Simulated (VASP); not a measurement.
# H2W8C8N in VASP: notebook

The runs below take H2W8C8N through single point, with PBE.

Everything below comes from runs of VASP 6.6.1. Logs are shortened: lines on timing, memory, paths and dates and some standing lists are left out, and cuts for length are marked.

**1. The cell of the first run**

The cell holds a slab with vacuum, 19 atoms: a = 5.689 Å, b = 5.588 Å, c = 17.106 Å, α = 90.00°, β = 90.00°, γ = 90.00°.

**2. Single point, PBE**

INCAR

```
SYSTEM = H2W8C8N
PREC     = Accurate       ! precision mode
ENCUT    = 520            ! plane-wave cutoff, eV
EDIFF    = 1E-7           ! SCF threshold, eV
ISMEAR   = -1             ! smearing method
SIGMA    = 0.05           ! smearing width, eV
LREAL    = Auto         
LASPH    = .True.         ! aspherical terms in the spheres
NELM     = 80             ! most SCF steps
ALGO     = Normal         ! electronic algorithm
ISIF     = 2              ! what is computed and relaxed
LWAVE    = .False.        ! write WAVECAR
LCHARG   = .False.        ! write CHGCAR
GGA      = PE             ! functional
NBANDS   = 90             ! bands
KPAR     = 2
```

KPOINTS

```
regular mesh
0
Gamma
  4 4 1
  0 0 0
```

POSCAR

```
H2W8C8N
1.0
    5.6892800000      0.0000000000      0.0000000000
    0.0000000000      5.5877600000      0.0000000000
    0.0000000000      0.0000000000     17.1058840000
W C N H
8 8 1 2
Direct
    0.0000000000      0.0000000000      0.0584594000
    0.2532138667     -0.0000704021      0.2053823591
    0.0000000000      0.5000000000      0.0584594000
    0.2530225202      0.5008099633      0.2053476954
    0.5000000000      0.0000000000      0.0584594000
    0.7382073233      0.0020075779      0.2019606378
    0.5000000000      0.5000000000      0.0584594000
    0.7443800054      0.5007799749      0.2054905155
    0.0035908764      0.2496045679      0.1537294966
    0.4458073947      0.2524009896      0.2772563731
   -0.0128704390      0.7506882271      0.1544740947
    0.3069281570      0.7497942833      0.3015810940
    0.5003224551      0.2490141926      0.1468790982
    0.6744656828      0.2707665811      0.3051772937
    0.4865032221      0.7502135566      0.1470263691
    0.5312584477      0.7494091826      0.2775839071
    0.7742074248      0.2077589324      0.3745504693
    0.6855355975      0.0944523550      0.4106316659
    0.9525763969      0.2005825290      0.3771462300
```

Potentials or basis: VASP PAW PBE potentials, release 64 (W_sv, C, N, H).

On the command line:

```sh
> cat potpaw_PBE.64/W_sv/POTCAR potpaw_PBE.64/C/POTCAR potpaw_PBE.64/N/POTCAR potpaw_PBE.64/H/POTCAR > POTCAR
> mpirun -np 2 vasp_std > vasp.out
```

OUTCAR:

```text
SYSTEM = H2W8C8N
   PREC = Accurate
   ENCUT = 520
   EDIFF = 1E-7
   ISMEAR = -1
   LREAL = Auto
   LASPH = .True.
   NELM = 80
   ISIF = 2
   GGA = PE

 ion  position               nearest neighbor table
   1  0.000  0.000  0.058-   9 2.15  11 2.15   3 2.79   3 2.79   5 2.84   5 2.84   6 2.87   2 2.90

   2  0.253  1.000  0.205-  10 2.17  15 2.17   9 2.18  12 2.18  13 2.22  11 2.23  16 2.45   6 2.76
                             4 2.79   4 2.80   5 2.88   1 2.90   6 2.93
   3  0.000  0.500  0.058-   9 2.15  11 2.16   1 2.79   1 2.79   7 2.84   7 2.84   4 2.90   8 2.91

   4  0.253  0.501  0.205-  10 2.15  15 2.17  12 2.18   9 2.18  13 2.23  11 2.24  16 2.44   2 2.79
                             8 2.80   2 2.80   7 2.88   8 2.89   3 2.90
   5  0.500  0.000  0.058-  13 2.06  15 2.06   7 2.79   7 2.79   6 2.80   1 2.84   1 2.84   2 2.88

   6  0.738  0.002  0.202-  13 2.15  11 2.15   9 2.21  15 2.22  16 2.25  14 2.35  10 2.53   2 2.76
                             8 2.79   8 2.80   5 2.80   1 2.87   2 2.93
   7  0.500  0.500  0.058-  13 2.06  15 2.06   5 2.79   5 2.79   3 2.84   3 2.84   8 2.87   4 2.88

   8  0.744  0.501  0.205-  11 2.15  14 2.17  13 2.22  16 2.22   9 2.22  15 2.26  10 2.51   6 2.79
                             4 2.80   6 2.80   7 2.87   4 2.89   3 2.91
   9  0.004  0.250  0.154-   1 2.15   3 2.15   2 2.18   4 2.18   6 2.21   8 2.22
  10  0.446  0.252  0.277-  14 1.39   4 2.15   2 2.17   8 2.51   6 2.53
  11  0.987  0.751  0.154-   8 2.15   6 2.15   1 2.15   3 2.16   2 2.23   4 2.24
  12  0.307  0.750  0.302-  16 1.34   4 2.18   2 2.18
  13  0.500  0.249  0.147-   5 2.06   7 2.06   6 2.15   8 2.22   2 2.22   4 2.23
  14  0.674  0.271  0.305-  17 1.36  10 1.39   8 2.17   6 2.35
  15  0.487  0.750  0.147-   5 2.06   7 2.06   4 2.17   2 2.17   6 2.22   8 2.26
  16  0.531  0.749  0.278-  12 1.34   8 2.22   6 2.25   4 2.44   2 2.45
  17  0.774  0.208  0.375-  19 1.02  18 1.02  14 1.36
  18  0.686  0.094  0.411-  17 1.02
  19  0.953  0.201  0.377-  17 1.02

  LATTYP: Found a simple orthorhombic cell.
 ALAT       =     5.5877600000
 B/A-ratio  =     1.0181682821
 C/A-ratio  =     3.0613132991

  Lattice vectors:

 A1 = (   0.0000000000,  -5.5877600000,   0.0000000000)
 A2 = (   5.6892800000,   0.0000000000,   0.0000000000)
 A3 = (   0.0000000000,   0.0000000000,  17.1058840000)

Analysis of symmetry for initial positions (statically):
=====================================================================
 Subroutine PRICEL returns:
 Original cell was already a primitive cell.

 Routine SETGRP: Setting up the symmetry group for a
 simple orthorhombic supercell.

 Subroutine GETGRP returns: Found  1 space group operations
 (whereof  1 operations were pure point group operations)
 out of a pool of  8 trial point group operations.

The static configuration has the point symmetry C_1 .

Analysis of symmetry for dynamics (positions and initial velocities):
=====================================================================
 Subroutine PRICEL returns:
 Original cell was already a primitive cell.

 Routine SETGRP: Setting up the symmetry group for a
 simple orthorhombic supercell.

 Subroutine GETGRP returns: Found  1 space group operations
 (whereof  1 operations were pure point group operations)
 out of a pool of  8 trial point group operations.

The dynamic configuration has the point symmetry C_1 .

 Subroutine INISYM returns: Found  1 space group operations
 (whereof  1 operations are pure point group operations),
 and found     1 'primitive' translations

----------------------------------------------------------------------------------------

                                     Primitive cell

  volume of cell :     543.8017

  direct lattice vectors                    reciprocal lattice vectors
     5.689280000  0.000000000  0.000000000     0.175769166  0.000000000  0.000000000
     0.000000000  5.587760000  0.000000000     0.000000000  0.178962590  0.000000000
     0.000000000  0.000000000 17.105884000     0.000000000  0.000000000  0.058459417

  length of vectors
     5.689280000  5.587760000 17.105884000     0.175769166  0.178962590  0.058459417

  position of ions in fractional coordinates (direct lattice)
     0.000000000  0.000000000  0.058459400
     0.253213867  0.999929598  0.205382359
     0.000000000  0.500000000  0.058459400
     0.253022520  0.500809963  0.205347695
     0.500000000  0.000000000  0.058459400
     0.738207323  0.002007578  0.201960638
[... 11 lines left out ...]
     0.685535597  0.094452355  0.410631666
     0.952576397  0.200582529  0.377146230

  ion indices of the primitive-cell ions
   primitive index   ion index
                 1           1
                 2           2
                 3           3
                 4           4
                 5           5
                 6           6
[... 11 lines left out ...]
                18          18
                19          19

----------------------------------------------------------------------------------------

 KPOINTS: regular mesh

Automatic generation of k-mesh.
 Grid dimensions read from file:
 generate k-points for:    4    4    1

 Generating k-lattice:

  Cartesian coordinates                     Fractional coordinates (reciprocal lattice)
     0.043942291  0.000000000  0.000000000     0.250000000  0.000000000  0.000000000
     0.000000000  0.044740647  0.000000000     0.000000000  0.250000000  0.000000000
     0.000000000  0.000000000  0.058459417     0.000000000  0.000000000  1.000000000

  Length of vectors
     0.043942291  0.044740647  0.058459417

  Shift w.r.t. Gamma in fractional coordinates (k-lattice)
     0.000000000  0.000000000  0.000000000

 Subroutine IBZKPT returns following result:
 ===========================================

 Found     10 irreducible k-points:

 Following reciprocal coordinates:
            Coordinates               Weight
  0.000000  0.000000  0.000000      1.000000
  0.250000  0.000000  0.000000      2.000000
  0.500000  0.000000  0.000000      1.000000
  0.000000  0.250000  0.000000      2.000000
  0.250000  0.250000  0.000000      2.000000
 -0.250000  0.250000  0.000000      2.000000
  0.500000  0.250000  0.000000      2.000000
  0.000000  0.500000  0.000000      1.000000
  0.250000  0.500000  0.000000      2.000000
  0.500000  0.500000  0.000000      1.000000
   k-points           NKPTS =     10   k-points in BZ     NKDIM =     10   number of bands    NBANDS=     90
   number of dos      NEDOS =    301   number of ions     NIONS =     19
   total plane-waves  NPLWV = 225792
   dimension x,y,z NGX =    42 NGY =   42 NGZ =  128
   dimension x,y,z NGXF=    84 NGYF=   84 NGZF=  256
   ions per type =               8   8   1   2
   NGX,Y,Z   is equivalent  to a cutoff of  12.27, 12.50, 12.44 a.u.
   NGXF,Y,Z  is equivalent  to a cutoff of  24.55, 24.99, 24.88 a.u.
 SYSTEM =  H2W8C8N
   PREC   = accura    normal or accurate (medium, high low for compatibility)
   ISTART =      0    job   : 0-new  1-cont  2-samecut
   ICHARG =      2    charge: 1-file 2-atom 10-const
   ISPIN  =      1    spin polarized calculation?
   LNONCOLLINEAR =      F non collinear calculations
   LSORBIT =      F    spin-orbit coupling
   LASPH  =      T    aspherical Exc in radial PAW
   ENCUT  =  520.0 eV  38.22 Ry    6.18 a.u.  10.58 10.39 31.81*2*pi/ulx,y,z
   NELM   =     80;   NELMIN=  2; NELMDL= -5     # of ELM steps
   EDIFF  = 0.1E-06   stopping-criterion for ELM
   LREAL  =      T    real-space projection
   EDIFFG = 0.1E-05   stopping-criterion for IOM
   NSW    =      0    number of steps for IOM
   IBRION =     -1    ionic relax: 0-MD 1-quasi-New 2-CG
   NFREE  =      0    steps in history (QN), initial steepest desc. (CG)
   ISIF   =      2    stress and relaxation
   ISYM   =      2    0-nonsym 1-usesym 2-fastsym
   POTIM  = 0.5000    time-step for ionic-motion
   TEBEG  =    0.0;   TEEND  =   0.0 temperature during run
   PSTRESS=    0.0 pullay stress
   NELECT =     151.0000    total number of electrons
   NUPDOWN=      -1.0000    fix difference up-down
   EMIN   =  10.00;   EMAX   =-10.00  energy-range for DOS
   EFERMI =   0.00;   METHOD = LEGACY
   ISMEAR =    -1;   SIGMA  =   0.05  broadening in eV -4-tet -1-fermi 0-gaus
   EFERMI_NEDOS =   21; number of points for ismear=-14 and -15
   IALGO  =     38    algorithm
   IMIX   =      4    mixing-type and parameters
     AMIX     =   0.40;   BMIX     =  1.00
     AMIX_MAG =   1.60;   BMIX_MAG =  1.00
  volume/ion in A,a.u.               =      28.62       193.15
  Fermi-wavevector in a.u.,A,eV,Ry     =   1.068039  2.018300 15.520254  1.140706
  Thomas-Fermi vector in A             =   2.203674
   LORBIT       =      0    0 simple, 1 ext, 2 COOP (PROOUT), +10 PAW based schemes
   GGA     = PE    functional components
   LHFCALC =     F    Hartree Fock is set to
   AEXX    =    0.0000 exact exchange contribution
   IVDW    =     0    specifies the selected vdW correction
   LEPSILON=     F    determine dielectric tensor
   LRPA    =     F    only Hartree local field effects (RPA)
 non-spin polarized calculation
  energy-cutoff  :      520.00
  volume of cell :      543.80
 maximum number of plane-waves:     14707
   NGX = 21   NGY = 21   NGZ = 63

 number of electron     150.9999985 magnetization

 Free energy of the ion-electron system (eV)
  ---------------------------------------------------
  ext. energy  EPLUGINS =         0.00000000
  ---------------------------------------------------
  free energy    TOTEN  =      -176.37824258 eV

  energy without entropy =     -176.30245322  energy(sigma->0) =     -176.34034790

 E-fermi :   0.8220     XC(G=0):  -5.8315

 val. band max:        0.7760845184   @ k =   0.0000   0.2500   0.0000
 cond. band min:       0.8322799212   @ k =   0.5000   0.2500   0.0000
 fundamental gap:      0.0561954028
 Fermi energy:         0.8220441403

 k-point     1 :       0.0000    0.0000    0.0000
  band No.  band energies     occupation
      1     -73.7166      2.00000
      2     -73.6877      2.00000
      3     -73.6441      2.00000
      4     -73.6138      2.00000
      5     -73.4618      2.00000
      6     -73.4206      2.00000
[... 79 lines left out ...]
     86       3.3108      0.00000
     87       3.4001      0.00000

 k-point     2 :       0.2500    0.0000    0.0000
  band No.  band energies     occupation
      1     -73.7117      2.00000
      2     -73.6894      2.00000
      3     -73.6430      2.00000
      4     -73.6182      2.00000
      5     -73.4578      2.00000
      6     -73.4246      2.00000
[... 709 lines left out ...]
     86       2.4654      0.00000
     87       2.5610      0.00000

 k-point    10 :       0.5000    0.5000    0.0000
  band No.  band energies     occupation
      1     -73.6916      2.00000
      2     -73.6859      2.00000
      3     -73.6507      2.00000
      4     -73.6343      2.00000
      5     -73.4348      2.00000
      6     -73.4225      2.00000
[... 79 lines left out ...]
     86       1.8462      0.00000
     87       1.9874      0.00000
 [bands above 87 left out]

------------------------ aborting loop because EDIFF is reached ----------------------------------------

  FORCE on cell =-STRESS in cart. coord.  units (eV):
  Direction    XX          YY          ZZ          XY          YZ          ZX
  --------------------------------------------------------------------------------------
  -------------------------------------------------------------------------------------
  Total       -8.0369726      6.8273843      0.6220927      0.1043595     -0.0129134      0.0116224
  in kB      -23.6789531     20.1152002      1.8328424      0.3074694     -0.0380461      0.0342425
  external PRESSURE =      -0.5769702 kB  Pullay stress =       0.0000000 kB

 VOLUME and BASIS-vectors are now :
 -----------------------------------------------------------------------------
  energy-cutoff  :      520.00
  volume of cell :      543.80
      direct lattice vectors                 reciprocal lattice vectors
     5.689280000  0.000000000  0.000000000     0.175769166  0.000000000  0.000000000
     0.000000000  5.587760000  0.000000000     0.000000000  0.178962590  0.000000000
     0.000000000  0.000000000 17.105884000     0.000000000  0.000000000  0.058459417

 POSITION                                       TOTAL-FORCE (eV/Angst)
 -----------------------------------------------------------------------------------
      0.00000      0.00000      1.00000         0.091858     -0.052966      0.854521
      1.44060      5.58737      3.51325        -0.031101      0.016674      0.016679
      0.00000      2.79388      1.00000        -0.032993      0.031264      1.083838
      1.43952      2.79841      3.51265        -0.033665     -0.009690      0.008954
      2.84464      0.00000      1.00000         0.017186     -0.042869     -1.052233
      4.19987      0.01122      3.45472         0.036290     -0.000187      0.034619
[... 11 lines left out ...]
      3.90020      0.52778      7.02422         0.013503      0.025921     -0.006815
      5.41947      1.12081      6.45142        -0.030586      0.012533      0.005250
 -----------------------------------------------------------------------------------
    total drift:                                0.020288      0.004160     -0.003644

  FREE ENERGIE OF THE ION-ELECTRON SYSTEM (eV)
  ---------------------------------------------------
  free  energy   TOTEN  =      -176.3782425829 eV

  energy  without entropy=     -176.3024532226  energy(sigma->0) =     -176.34034790
```

It took 9.3 min on 2 MPI ranks of AMD EPYC 7R13 (Zen 3), shared host; peak memory 0.68 GiB.

What came out:

| Item | Value |
| --- | --- |
| Free energy | -176.3782 eV |
| Largest force | 1.107 eV/Å |
| Band gap on the k mesh | zero (an odd number of electrons rules out a gap without spin polarisation) |

Forces in eV/Å, atoms in the order of the input:
```
W    0.092 -0.053  0.855
W   -0.031  0.017  0.017
W   -0.033  0.031  1.084
W   -0.034 -0.010  0.009
W    0.017 -0.043 -1.052
W    0.036  0.000  0.035
W   -0.076  0.059 -1.103
W    0.032  0.006  0.016
C   -0.009  0.002 -0.011
C   -0.028 -0.008  0.016
C    0.010 -0.002 -0.002
C   -0.074  0.001  0.073
C   -0.015  0.008  0.000
C    0.028  0.011  0.016
C    0.002  0.000  0.004
C    0.071 -0.004  0.008
N    0.030 -0.054  0.038
H    0.014  0.026 -0.007
H   -0.031  0.013  0.005
```

Caveat: there is no dipole correction, which matters where the two faces differ; spin-orbit coupling is left out, which moves the levels of the heavy elements; an odd number of electrons without spin polarisation forces a metal; a magnetic or distorted state may lie lower.

[end of part 1 of 2]

The gap in the log of VASP goes by the Fermi energy; the results here count the filled bands.